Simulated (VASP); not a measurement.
A run of VASP 6.6.1:

INCAR

```
  ALGO = Normal
  EDIFF = 1E-6
  ENCUT = 520
  GGA = PE
  GGA_COMPAT = F
  ISIF = 2
  ISMEAR = -1
  LASPH = T
  LCHARG = F
  LREAL = Auto
  LWAVE = F
  NBANDS = 90
  NELECT = 136.0
  NELM = 120
  PREC = Accurate
  SIGMA = 0.01
```

Contents of KPOINTS:

```
Automatic mesh
0
Gamma
  1 1 1
  0.25 0.25 0.25
```

Contents of POSCAR:

```
Si16C16Cl
1.0
    6.1879230300      0.0000000600      0.0000000000
   -3.0939615600      5.3588985100      0.0000000000
    0.0000000000      0.0000000000     10.1287833600
Si C Cl
16 16 1
Direct
    0.3339799682      0.1648282718      0.9452728585
    0.1663745858      0.3338975326      0.4351680595
    0.0039001646      0.0005691468      0.6847918208
    0.0018653677      0.0023781006      0.1913017518
    0.3221979270      0.6583278213      0.9429368425
    0.1651438650      0.8357086781      0.4352749825
    0.0007127481      0.4987691025      0.6666411710
   -0.0017654330      0.4998335003      0.1935003376
    0.8408255181      0.1769914000      0.9435173663
    0.6646368915      0.3335810441      0.4350488942
    0.4967110025      0.0013472862      0.6836689811
    0.4958425643      0.0015732655      0.1910701346
    0.8399989174      0.6597721422      0.9459721528
    0.6654134359      0.8343145428      0.4377949298
    0.4996414685      0.4948875156      0.6847745433
    0.4965977526      0.4964452985      0.1915569650
    0.3341413921      0.1650945578      0.7524503910
    0.1649564240      0.3350169791      0.2527635264
    0.0013876942      0.0018574713      0.4988429331
    0.0172202167      0.0081779864      0.0129979086
    0.3092853867      0.6516083436      0.7364427429
    0.1631272413      0.8345743033      0.2526847410
    0.0003423614      0.5007342451      0.4868105897
    0.0002198633      0.4987982129      0.0103096291
    0.8465633472      0.1896984888      0.7361266141
    0.6639420271      0.3336153795      0.2527794217
    0.4983269700      0.0012724574      0.4978466634
    0.4918765567      0.0051501200      0.0113490432
    0.8479070799      0.6519873333      0.7377425042
    0.6637489682      0.8344397551      0.2522841993
    0.4990605033      0.4980262203      0.4986441925
    0.4918035147      0.4827572244      0.0128774597
   -0.3291994804     -0.1698925588      0.8565191585
```

Potentials or basis: VASP PAW PBE potentials, release 64 (Si, C, Cl).

The run is started by

```bash
$ cat potpaw_PBE.64/Si/POTCAR potpaw_PBE.64/C/POTCAR potpaw_PBE.64/Cl/POTCAR > POTCAR
$ mpirun -np 1 vasp_std > vasp.out
```

Hardware: 1 thread of Intel(R) Xeon(R) Processor (Emerald Rapids) (shared host).

Problem. Estimate the wall time of this run.

Solution. Wall time 5.6 min on 1 thread of Intel(R) Xeon(R) Processor (Emerald Rapids), with other jobs on the host, peak memory 0.47 GiB. Counts: scf iterations 15, k points 6.
